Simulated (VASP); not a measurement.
# Ta (Fmmm) in VASP: single point with r2SCAN

Aim: the single point of Ta with r2SCAN.

All numbers are computed with VASP 6.6.1; they aren't measurements. Logs are shortened: lines on timing, memory, paths and dates and some standing lists are left out, and cuts for length are marked.

### 1 The cell of the first run

The structure is orthorhombic, space group Fmmm (No. 69). Conventional cell: a = 3.305 Å, b = 4.673 Å, c = 18.693 Å, α = 90.00°, β = 90.00°, γ = 90.00°. Ta (site symmetry mm2) has 7 Ta at 2.34 to 2.86 Å within 3.1 Å. Within 3.8 Å of Ta (site symmetry mm2) lie 14 Ta at 2.86 to 3.30 Å.

### 2 Single point, r2SCAN (the part above a cut slid along it)

POSCAR reads:

```
Ta
1.0
   -1.6522866625      1.6522866625     -1.6522866625
   -1.6522866625     -1.6522866625      1.6522866625
   -1.6522866625      6.6091466498      6.6091466498
Ta
4
Direct
   -0.4375000000     -0.4375000000      0.8750000000
    0.4375000000      0.4375000000      0.1250000000
   -0.1875000000     -0.1875000000      0.3750000000
    0.1875000000      0.1875000000      0.6250000000
```

INCAR.step1 reads:

```
SYSTEM = Ta
PREC = Accurate ; ENCUT = 520
ISMEAR = 0 ; SIGMA = 0.15
LREAL = .False. ; LASPH = .True.
NELM = 80 ; ISYM = 0
NBANDS = 30 ; GGA = PE
ALGO = Normal ; EDIFF = 1E-4
LWAVE = .True. ; LCHARG = .False.
KPAR = 4
```

INCAR.step2 reads:

```
SYSTEM = Ta
PREC = Accurate ; ENCUT = 520
EDIFF = 1E-6 ; ISMEAR = 0
SIGMA = 0.15 ; LREAL = .False.
LASPH = .True. ; NELM = 80
ALGO = Normal ; ISIF = 2
LWAVE = .False. ; LCHARG = .True.
METAGGA = R2SCAN ; LMIXTAU = .True.
LVHAR = .True. ; ISYM = 0
NBANDS = 30 ; ISTART = 1
KPAR = 4
```

KPOINTS reads:

```
regular mesh
0
Gamma
  22 22 7
  0 0 0
```

Potentials or basis: VASP PAW PBE potentials, release 64 (Ta_pv).

Started as:

```bash
> cat potpaw_PBE.64/Ta_pv/POTCAR > POTCAR
> cp INCAR.step1 INCAR
> mpirun -np 4 vasp_std > vasp.out
> cp INCAR.step2 INCAR
> mpirun -np 4 vasp_std > vasp.out
```

OUTCAR:

```text
SYSTEM = Ta
   PREC = Accurate
   ENCUT = 520
   EDIFF = 1E-6
   ISMEAR = 0
   LREAL = .False.
   LASPH = .True.
   NELM = 80
   ISIF = 2
   METAGGA = R2SCAN
   ISYM = 0
   ISTART = 1

 ion  position               nearest neighbor table
   1  0.562  0.562  0.875-   2 2.34   4 2.86   4 2.86   4 3.30   4 3.30
   2  0.438  0.438  0.125-   1 2.34   3 2.86   3 2.86   3 3.30   3 3.30
   3  0.812  0.812  0.375-   2 2.86   2 2.86   4 2.86   4 2.86   2 3.30   4 3.30   4 3.30   2 3.30

   4  0.188  0.188  0.625-   3 2.86   1 2.86   3 2.86   1 2.86   3 3.30   1 3.30   1 3.30   3 3.30

IMPORTANT INFORMATION: All symmetrisations will be switched off!
NOSYMM: (Re-)initialisation of all symmetry stuff for point group C_1.

----------------------------------------------------------------------------------------

                                     Primitive cell

  volume of cell :      72.1732

  direct lattice vectors                    reciprocal lattice vectors
    -1.652286662  1.652286662 -1.652286662    -0.302610928  0.113479098 -0.189131830
    -1.652286662 -1.652286662  1.652286662    -0.302610928 -0.189131830  0.113479098
    -1.652286662  6.609146650  6.609146650     0.000000000  0.075652732  0.075652732

  length of vectors
     2.861844448  2.861844448  9.491664242     0.374461918  0.374461918  0.106989120

  position of ions in fractional coordinates (direct lattice)
     0.562500000  0.562500000  0.875000000
     0.437500000  0.437500000  0.125000000
     0.812500000  0.812500000  0.375000000
     0.187500000  0.187500000  0.625000000

  ion indices of the primitive-cell ions
   primitive index   ion index
                 1           1
                 2           2
                 3           3
                 4           4

----------------------------------------------------------------------------------------

 KPOINTS: regular mesh

Automatic generation of k-mesh.
 Grid dimensions read from file:
 generate k-points for:   22   22    7

 Generating k-lattice:

  Cartesian coordinates                     Fractional coordinates (reciprocal lattice)
    -0.013755042  0.005158141 -0.008596901     0.045454545 -0.000000000  0.000000000
    -0.013755042 -0.008596901  0.005158141    -0.000000000  0.045454545  0.000000000
     0.000000000  0.010807533  0.010807533     0.000000000  0.000000000  0.142857143

  Length of vectors
     0.017020996  0.017020996  0.015284160

  Shift w.r.t. Gamma in fractional coordinates (k-lattice)
     0.000000000  0.000000000  0.000000000

 -----------------------------------------------------------------------------
|                                                                             |
|           W    W    AA    RRRRR   N    N  II  N    N   GGGG   !!!           |
|           W    W   A  A   R    R  NN   N  II  NN   N  G    G  !!!           |
|           W    W  A    A  R    R  N N  N  II  N N  N  G       !!!           |
|           W WW W  AAAAAA  RRRRR   N  N N  II  N  N N  G  GGG   !            |
|           WW  WW  A    A  R   R   N   NN  II  N   NN  G    G                |
|           W    W  A    A  R    R  N    N  II  N    N   GGGG   !!!           |
|                                                                             |
|     Your reciprocal lattice and k-lattice belong to different lattice       |
|     classes:                                                                |
|                                                                             |
|        The reciprocal lattice is body-centered orthorhombic,                |
|        whereas your k-lattice is base-centered monoclinic.                  |
|                                                                             |
|     Results are often still useful ...                                      |
|                                                                             |
 -----------------------------------------------------------------------------

 WARNING: IBZKPT: internal override: KBLOWUP is changed to .FALSE.
      ... skipping the blow-up phase ...

 Subroutine IBZKPT returns following result:
 ===========================================

 Found   1696 irreducible k-points:

 Following reciprocal coordinates:
            Coordinates               Weight
  0.000000  0.000000  0.000000      1.000000
  0.045455  0.000000 -0.000000      2.000000
  0.090909  0.000000 -0.000000      2.000000
  0.136364  0.000000 -0.000000      2.000000
  0.181818  0.000000 -0.000000      2.000000
  0.227273  0.000000 -0.000000      2.000000
[... 16 lines left out ...]
  0.454545  0.045455 -0.000000      2.000000
  0.500000  0.045455 -0.000000      2.000000
 [... further k-points ...]
   k-points           NKPTS =   1696   k-points in BZ     NKDIM =   1696   number of bands    NBANDS=     30
   number of dos      NEDOS =    301   number of ions     NIONS =      4
   total plane-waves  NPLWV =  41472
   dimension x,y,z NGX =    24 NGY =   24 NGZ =   72
   dimension x,y,z NGXF=    48 NGYF=   48 NGZF=  144
   ions per type =               4
   NGX,Y,Z   is equivalent  to a cutoff of  13.94, 13.94, 12.61 a.u.
   NGXF,Y,Z  is equivalent  to a cutoff of  27.88, 27.88, 25.22 a.u.
 SYSTEM =  Ta
   PREC   = accura    normal or accurate (medium, high low for compatibility)
   ISTART =      1    job   : 0-new  1-cont  2-samecut
   ICHARG =      0    charge: 1-file 2-atom 10-const
   ISPIN  =      1    spin polarized calculation?
   LNONCOLLINEAR =      F non collinear calculations
   LSORBIT =      F    spin-orbit coupling
   LASPH  =      T    aspherical Exc in radial PAW
   ENCUT  =  520.0 eV  38.22 Ry    6.18 a.u.   5.32  5.32 17.65*2*pi/ulx,y,z
   NELM   =     80;   NELMIN=  2; NELMDL=  0     # of ELM steps
   EDIFF  = 0.1E-05   stopping-criterion for ELM
   LREAL  =      F    real-space projection
   EDIFFG = 0.1E-04   stopping-criterion for IOM
   NSW    =      0    number of steps for IOM
   IBRION =     -1    ionic relax: 0-MD 1-quasi-New 2-CG
   NFREE  =      0    steps in history (QN), initial steepest desc. (CG)
   ISIF   =      2    stress and relaxation
   ISYM   =      0    0-nonsym 1-usesym 2-fastsym
   POTIM  = 0.5000    time-step for ionic-motion
   TEBEG  =    0.0;   TEEND  =   0.0 temperature during run
   PSTRESS=    0.0 pullay stress
   NELECT =      44.0000    total number of electrons
   NUPDOWN=      -1.0000    fix difference up-down
   EMIN   =  10.00;   EMAX   =-10.00  energy-range for DOS
   EFERMI =   0.00;   METHOD = LEGACY
   ISMEAR =     0;   SIGMA  =   0.15  broadening in eV -4-tet -1-fermi 0-gaus
   EFERMI_NEDOS =   21; number of points for ismear=-14 and -15
   IALGO  =     38    algorithm
   IMIX   =      4    mixing-type and parameters
     AMIX     =   0.40;   BMIX     =  1.00
     AMIX_MAG =   1.60;   BMIX_MAG =  1.00
  volume/ion in A,a.u.               =      18.04       121.76
  Fermi-wavevector in a.u.,A,eV,Ry     =   1.388141  2.623207 26.217558  1.926936
  Thomas-Fermi vector in A             =   2.512296
   LORBIT       =      0    0 simple, 1 ext, 2 COOP (PROOUT), +10 PAW based schemes
   METAGGA = R2SCAN    functional components
   LHFCALC =     F    Hartree Fock is set to
   AEXX    =    0.0000 exact exchange contribution
   IVDW    =     0    specifies the selected vdW correction
   LEPSILON=     F    determine dielectric tensor
   LRPA    =     F    only Hartree local field effects (RPA)
 non-spin polarized calculation
 Gauss-broadening in eV      SIGMA  =   0.15
  energy-cutoff  :      520.00
  volume of cell :       72.17
 maximum number of plane-waves:      1962
 NGX is ok and might be reduce to    24

 number of electron      44.0000009 magnetization

 Free energy of the ion-electron system (eV)
  ---------------------------------------------------
  ext. energy  EPLUGINS =         0.00000000
  ---------------------------------------------------
  free energy    TOTEN  =      -192.79537814 eV

  energy without entropy =     -192.74890389  energy(sigma->0) =     -192.77214101

 E-fermi :   5.4747     XC(G=0): -13.7232

 val. band max:        5.4746420519   @ k =   0.4091   0.4545  -0.0000
 cond. band min:       5.4771744096   @ k =  -0.1818   0.1818   0.0000
 fundamental gap:      0.0025323577
 Fermi energy:         5.4746588106

 k-point     1 :       0.0000    0.0000    0.0000
  band No.  band energies     occupation
      1     -31.0356      2.00000
      2     -29.7734      2.00000
      3     -29.4008      2.00000
      4     -29.3171      2.00000
      5     -29.2739      2.00000
      6     -29.1016      2.00000
[... 22 lines left out ...]
     29       9.1329      0.00000
     30       9.1502      0.00000

 k-point     2 :       0.0455    0.0000   -0.0000
  band No.  band energies     occupation
      1     -31.0318      2.00000
      2     -29.7753      2.00000
      3     -29.4088      2.00000
      4     -29.3232      2.00000
      5     -29.2744      2.00000
      6     -29.1125      2.00000
[... 22 lines left out ...]
     29       9.0564      0.00000
     30       9.1332      0.00000

 k-point     3 :       0.0909    0.0000   -0.0000
  band No.  band energies     occupation
      1     -31.0208      2.00000
      2     -29.7813      2.00000
      3     -29.4341      2.00000
      4     -29.3447      2.00000
      5     -29.2784      2.00000
      6     -29.1414      2.00000
[... 22 lines left out ...]
     29       8.9178      0.00000
     30       9.1368      0.00000

 k-point     4 :       0.1364    0.0000   -0.0000
  band No.  band energies     occupation
      1     -31.0037      2.00000
      2     -29.7927      2.00000
      3     -29.4795      2.00000
      4     -29.3896      2.00000
      5     -29.2944      2.00000
      6     -29.1797      2.00000
[... 616 lines left out ...]
     29      10.4167      0.00000
     30      10.5744      0.00000

 k-point    23 :       0.4545    0.0455   -0.0000
  band No.  band energies     occupation
      1     -30.8774      2.00000
      2     -30.1750      2.00000
      3     -29.9952      2.00000
      4     -29.9817      2.00000
      5     -29.8184      2.00000
      6     -29.3931      2.00000
[... 22 lines left out ...]
     29      10.5003      0.00000
     30      10.6496      0.00000

 k-point    24 :       0.5000    0.0455   -0.0000
  band No.  band energies     occupation
      1     -30.8757      2.00000
      2     -30.1866      2.00000
      3     -30.0086      2.00000
      4     -29.9881      2.00000
      5     -29.8308      2.00000
      6     -29.3950      2.00000
[... 22 lines left out ...]
     29      10.5196      0.00000
     30      10.6040      0.00000

 [... further k-points ...]

------------------------ aborting loop because EDIFF is reached ----------------------------------------

  FORCE on cell =-STRESS in cart. coord.  units (eV):
  Direction    XX          YY          ZZ          XY          YZ          ZX
  --------------------------------------------------------------------------------------
  -------------------------------------------------------------------------------------
  Total       -1.3308255      4.6889970      4.6890038     -0.0000884      2.9080405     -0.0000884
  in kB      -29.5430620    104.0912830    104.0914341     -0.0019635     64.5557392     -0.0019622
  external PRESSURE =      59.5465517 kB  Pullay stress =       0.0000000 kB

 VOLUME and BASIS-vectors are now :
 -----------------------------------------------------------------------------
  energy-cutoff  :      520.00
  volume of cell :       72.17
      direct lattice vectors                 reciprocal lattice vectors
    -1.652286662  1.652286662 -1.652286662    -0.302610928  0.113479098 -0.189131830
    -1.652286662 -1.652286662  1.652286662    -0.302610928 -0.189131830  0.113479098
    -1.652286662  6.609146650  6.609146650     0.000000000  0.075652732  0.075652732

 POSITION                                       TOTAL-FORCE (eV/Angst)
 -----------------------------------------------------------------------------------
     -3.30457      5.78300      5.78300         0.001803     -3.270399     -3.270399
     -1.65229      0.82614      0.82614        -0.001804      3.270455      3.270455
     -3.30457      2.47843      2.47843         0.002023     -0.374914     -0.374915
     -1.65229      4.13072      4.13072        -0.002023      0.374858      0.374859
 -----------------------------------------------------------------------------------
    total drift:                                0.000000     -0.000040     -0.000040

  FREE ENERGIE OF THE ION-ELECTRON SYSTEM (eV)
  ---------------------------------------------------
  free  energy   TOTEN  =      -192.7953781359 eV

  energy  without entropy=     -192.7489038931  energy(sigma->0) =     -192.77214101
```

It took 22 min on 4 MPI ranks of Intel Xeon 6975P-C (Granite Rapids), shared host; peak memory 2.3 GiB.

What came out:

| Quantity | Value |
| --- | --- |
| Free energy | -192.7954 eV |
| Pressure | 6.0 GPa |
| Largest force | 4.625 eV/Å |
| Band gap on the k mesh | zero (bands 22 and 23 overlap by 1.19 eV) |

Forces in eV/Å, atoms in the order of the input:
```
Ta   0.002 -3.270 -3.270
Ta  -0.002  3.270  3.270
Ta   0.002 -0.375 -0.375
Ta  -0.002  0.375  0.375
```

Stress tensor (GPa, compression positive):
```
-2.95  0.00  0.00
 0.00 10.41  6.46
 0.00  6.46 10.41
```

Levels at points of the mesh, in eV from the Fermi level:
```csv
k point,band 19,band 20,band 21,band 22,band 23,band 24,band 25,band 26
"(0.00, 0.00, 0.00)",-1.45,0.19,0.20,0.28,0.92,1.02,1.38,1.43
"(0.50, 0.00, 0.00)",-1.38,-1.21,-0.30,-0.27,0.80,1.81,2.41,3.85
"(0.00, 0.50, 0.00)",-1.38,-1.21,-0.30,-0.27,0.80,1.81,2.41,3.85
"(0.50, 0.50, 0.00)",-2.01,-1.29,-0.96,0.12,1.34,2.70,3.32,4.03
```

Caveat: the cell differs from its parent crystal (the part above a cut slid along it); the stress differs along the axes, from -3 to 10 GPa; the PAW data sets were made with another functional, which shifts forces and pressure a little; spin-orbit coupling is left out, which moves the levels of the heavy elements.
